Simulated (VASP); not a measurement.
# Cr in VASP: single point with PBE

Aim: the single point of Cr with PBE.

All numbers are computed with VASP 6.6.1; they aren't measurements. Logs are shortened: lines on timing, memory, paths and dates and some standing lists are left out, and cuts for length are marked.

## Step 1: The cell of the first run

The typed cell holds 2 atoms: a = 3.868 Å, b = 3.868 Å, c = 2.425 Å, α = 37.08°, β = 90.00°, γ = 90.00°.

## Step 2: Single point, PBE

INCAR reads:

```
SYSTEM = Cr
ALGO     = Fast           ! electronic algorithm
EDIFF    = 1E-7           ! SCF threshold, eV
ENCUT    = 520            ! plane-wave cutoff, eV
GGA      = PE             ! functional
ISIF     = 2              ! what is computed and relaxed
ISMEAR   = 0              ! smearing method
ISYM     = 0            
LASPH    = .TRUE.         ! aspherical terms in the spheres
LCHARG   = .TRUE.         ! write CHGCAR
LELF     = .TRUE.         ! ELF
LREAL    = .FALSE.        ! projectors in reciprocal space
LVHAR    = .TRUE.       
LWAVE    = .FALSE.        ! write WAVECAR
NBANDS   = 19             ! bands
NELM     = 60             ! most SCF steps
PREC     = Accurate       ! precision mode
SIGMA    = 0.1            ! smearing width, eV
```

KPOINTS reads:

```
k-points
0
G
  9 9 23
  0 0 0
```

POSCAR reads:

```
Cr
1.0
    3.8679403904      0.0000000000      0.0000000000
    0.0000000000      3.8679403544      0.0005274137
    0.0000000000      1.9341739822      1.4623270152
Cr
2
Direct
    0.5000000000      0.5000000000      0.0000000000
    0.0000000000      0.0000000000      0.0000000000
```

Potentials or basis: VASP PAW PBE potentials, release 64 (Cr_pv).

Started as:

```bash
$ cat potpaw_PBE.64/Cr_pv/POTCAR > POTCAR
$ mpirun -np 1 vasp_std > vasp.out
```

OUTCAR:

```text
SYSTEM = Cr
   EDIFF = 1E-7
   ENCUT = 520
   GGA = PE
   ISIF = 2
   ISMEAR = 0
   ISYM = 0
   LASPH = .TRUE.
   LREAL = .FALSE.
   NELM = 60
   PREC = Accurate

 ion  position               nearest neighbor table
   1  0.500  0.500  0.000-   2 2.42   2 2.42   2 2.42   2 2.42   2 2.74   2 2.74   2 2.74   2 2.74

   2  0.000  0.000  0.000-   1 2.42   1 2.42   1 2.42   1 2.42   1 2.74   1 2.74   1 2.74   1 2.74

IMPORTANT INFORMATION: All symmetrisations will be switched off!
NOSYMM: (Re-)initialisation of all symmetry stuff for point group C_1.

----------------------------------------------------------------------------------------

                                     Primitive cell

  volume of cell :      21.8739

  direct lattice vectors                    reciprocal lattice vectors
     3.867940390  0.000000000  0.000000000     0.258535525  0.000000000  0.000000000
     0.000000000  3.867940354  0.000527414     0.000000000  0.258582164 -0.342018500
     0.000000000  1.934173982  1.462327015     0.000000000 -0.000093262  0.683964924

  length of vectors
     3.867940390  3.867940390  2.424753450     0.258535525  0.428767291  0.683964930

  position of ions in fractional coordinates (direct lattice)
     0.500000000  0.500000000  0.000000000
     0.000000000  0.000000000  0.000000000

  ion indices of the primitive-cell ions
   primitive index   ion index
                 1           1
                 2           2

----------------------------------------------------------------------------------------

 KPOINTS: k-points

Automatic generation of k-mesh.
 Grid dimensions read from file:
 generate k-points for:    9    9   23

 Generating k-lattice:

  Cartesian coordinates                     Fractional coordinates (reciprocal lattice)
     0.028726169  0.000000000  0.000000000     0.111111111  0.000000000  0.000000000
     0.000000000  0.028731352 -0.038002056     0.000000000  0.111111111  0.000000000
     0.000000000 -0.000004055  0.029737605     0.000000000  0.000000000  0.043478261

  Length of vectors
     0.028726169  0.047640810  0.029737606

  Shift w.r.t. Gamma in fractional coordinates (k-lattice)
     0.000000000  0.000000000  0.000000000

 Subroutine IBZKPT returns following result:
 ===========================================

 Found    932 irreducible k-points:

 Following reciprocal coordinates:
            Coordinates               Weight
[... 35 lines left out ...]
   ISTART =      0    job   : 0-new  1-cont  2-samecut
   ICHARG =      2    charge: 1-file 2-atom 10-const
   ISPIN  =      1    spin polarized calculation?
   LNONCOLLINEAR =      F non collinear calculations
   LSORBIT =      F    spin-orbit coupling
   LASPH  =      T    aspherical Exc in radial PAW
   ENCUT  =  520.0 eV  38.22 Ry    6.18 a.u.   7.19  7.19  4.51*2*pi/ulx,y,z
   NELM   =     60;   NELMIN=  2; NELMDL= -5     # of ELM steps
   EDIFF  = 0.1E-06   stopping-criterion for ELM
   LREAL  =      F    real-space projection
   EDIFFG = 0.1E-05   stopping-criterion for IOM
   NSW    =      0    number of steps for IOM
   IBRION =     -1    ionic relax: 0-MD 1-quasi-New 2-CG
   NFREE  =      0    steps in history (QN), initial steepest desc. (CG)
   ISIF   =      2    stress and relaxation
   ISYM   =      0    0-nonsym 1-usesym 2-fastsym
   POTIM  = 0.5000    time-step for ionic-motion
   TEBEG  =    0.0;   TEEND  =   0.0 temperature during run
   PSTRESS=    0.0 pullay stress
   NELECT =      24.0000    total number of electrons
   NUPDOWN=      -1.0000    fix difference up-down
   EMIN   =  10.00;   EMAX   =-10.00  energy-range for DOS
   EFERMI =   0.00;   METHOD = LEGACY
   ISMEAR =     0;   SIGMA  =   0.10  broadening in eV -4-tet -1-fermi 0-gaus
   EFERMI_NEDOS =   21; number of points for ismear=-14 and -15
   IALGO  =     68    algorithm
   IMIX   =      4    mixing-type and parameters
     AMIX     =   0.40;   BMIX     =  1.00
     AMIX_MAG =   1.60;   BMIX_MAG =  1.00
  volume/ion in A,a.u.               =      10.94        73.81
  Fermi-wavevector in a.u.,A,eV,Ry     =   1.688509  3.190819 38.791055  2.851062
  Thomas-Fermi vector in A             =   2.770802
   LORBIT       =      0    0 simple, 1 ext, 2 COOP (PROOUT), +10 PAW based schemes
   GGA     = PE    functional components
   LHFCALC =     F    Hartree Fock is set to
   AEXX    =    0.0000 exact exchange contribution
   IVDW    =     0    specifies the selected vdW correction
   LEPSILON=     F    determine dielectric tensor
   LRPA    =     F    only Hartree local field effects (RPA)
 non-spin polarized calculation
 RMM-DIIS sequential band-by-band and
 Gauss-broadening in eV      SIGMA  =   0.10
  energy-cutoff  :      520.00
  volume of cell :       21.87
 maximum number of plane-waves:       606
 NGX is ok and might be reduce to    30
   NGX = 15   NGY = 15   NGZ =  9

 number of electron      24.0000004 magnetization

 Free energy of the ion-electron system (eV)
  ---------------------------------------------------
  ext. energy  EPLUGINS =         0.00000000
  ---------------------------------------------------
  free energy    TOTEN  =       -18.90430202 eV

  energy without entropy =      -18.89769369  energy(sigma->0) =      -18.90099785

 E-fermi :  11.7921     XC(G=0): -13.9933

 val. band max:       11.7919974077   @ k =   0.3333   0.3333  -0.3913
 cond. band min:      11.7982822999   @ k =   0.1111   0.1111  -0.3913
 fundamental gap:      0.0062848921
 Fermi energy:        11.7920793272

 k-point     1 :       0.0000    0.0000    0.0000
  band No.  band energies     occupation
      1     -31.9391      2.00000
      2     -31.2579      2.00000
      3     -30.9166      2.00000
      4     -30.8852      2.00000
      5     -30.8659      2.00000
      6     -30.8641      2.00000
[... 505 lines left out ...]
      6     -30.9215      2.00000
[... 11 lines left out ...]
     18      20.7036      0.00000
     19      21.1132      0.00000

 [... further k-points ...]
[... 5 lines left out ...]
  --------------------------------------------------------------------------------------
  -------------------------------------------------------------------------------------
  Total        3.3754043      3.3551422     -0.0395869      0.0000037     -0.0024986     -0.0006046
  in kB      247.2354073    245.7512866     -2.8995916      0.0002738     -0.1830102     -0.0442845
  external PRESSURE =     163.3623674 kB  Pullay stress =       0.0000000 kB

 VOLUME and BASIS-vectors are now :
 -----------------------------------------------------------------------------
  energy-cutoff  :      520.00
  volume of cell :       21.87
      direct lattice vectors                 reciprocal lattice vectors
     3.867940390  0.000000000  0.000000000     0.258535525  0.000000000  0.000000000
     0.000000000  3.867940354  0.000527414     0.000000000  0.258582164 -0.342018500
     0.000000000  1.934173982  1.462327015     0.000000000 -0.000093262  0.683964924

 POSITION                                       TOTAL-FORCE (eV/Angst)
 -----------------------------------------------------------------------------------
      1.93397      1.93397      0.00026         0.000006     -0.000030     -0.000018
      0.00000      0.00000      0.00000        -0.000006      0.000030      0.000018
 -----------------------------------------------------------------------------------
    total drift:                               -0.000026     -0.000013     -0.000028

  FREE ENERGIE OF THE ION-ELECTRON SYSTEM (eV)
  ---------------------------------------------------
  free  energy   TOTEN  =       -18.9043020188 eV

  energy  without entropy=      -18.8976936852  energy(sigma->0) =      -18.90099785
```

OSZICAR:

```text
N       E                     dE             d eps       ncg     rms          rms(c)
DAV:   1     0.239428285516E+03    0.23943E+03   -0.13875E+04 35464   0.157E+03
DAV:   2    -0.138333371642E+02   -0.25326E+03   -0.24742E+03 35826   0.441E+02
DAV:   3    -0.219259499880E+02   -0.80926E+01   -0.79808E+01 37715   0.941E+01
DAV:   4    -0.220475333672E+02   -0.12158E+00   -0.12130E+00 47089   0.106E+01
DAV:   5    -0.220497147790E+02   -0.21814E-02   -0.21778E-02 38542   0.134E+00    0.194E+01
RMM:   6    -0.189135589119E+02    0.31362E+01   -0.12756E+01 35990   0.365E+01    0.259E+00
RMM:   7    -0.189215854270E+02   -0.80265E-02   -0.60444E-01 37329   0.568E+00    0.138E+00
RMM:   8    -0.189047811171E+02    0.16804E-01   -0.24508E-02 39305   0.162E+00    0.417E-01
RMM:   9    -0.189048859620E+02   -0.10484E-03   -0.66006E-03 42581   0.762E-01    0.338E-01
RMM:  10    -0.189042414906E+02    0.64447E-03   -0.19983E-03 43534   0.437E-01    0.114E-01
RMM:  11    -0.189043237776E+02   -0.82287E-04   -0.82528E-04 55392   0.217E-01    0.148E-01
RMM:  12    -0.189043132489E+02    0.10529E-04   -0.22319E-04 43219   0.154E-01    0.133E-01
RMM:  13    -0.189042954458E+02    0.17803E-04   -0.91719E-05 46002   0.883E-02    0.126E-01
RMM:  14    -0.189043005859E+02   -0.51401E-05   -0.60277E-05 56719   0.387E-02    0.133E-01
RMM:  15    -0.189043011555E+02   -0.56954E-06   -0.58327E-06 49391   0.120E-02    0.135E-01
RMM:  16    -0.189043018418E+02   -0.68635E-06   -0.15472E-06 44779   0.722E-03    0.136E-01
RMM:  17    -0.189043020354E+02   -0.19354E-06   -0.58991E-07 39821   0.306E-03    0.135E-01
RMM:  18    -0.189043020188E+02    0.16518E-07   -0.10149E-07 30539   0.165E-03
   1 F= -.18904302E+02 E0= -.18900998E+02  d E =-.660833E-02
```

Wall time 7.7 min (1 thread of Intel Xeon 6975P-C, shared host); peak memory 0.41 GiB.

Results:

| Item | Value |
| --- | --- |
| Free energy | -18.9043 eV |
| Pressure | 16.3 GPa |
| Band gap on the k mesh | zero (band 12 reaches 13.43 eV, above the bottom of band 13 at 10.98 eV) |

Stress tensor (GPa, compression positive):
```
24.72  0.00  0.00
 0.00 24.58 -0.02
 0.00 -0.02 -0.29
```

Caveat: the run has no spin polarisation.
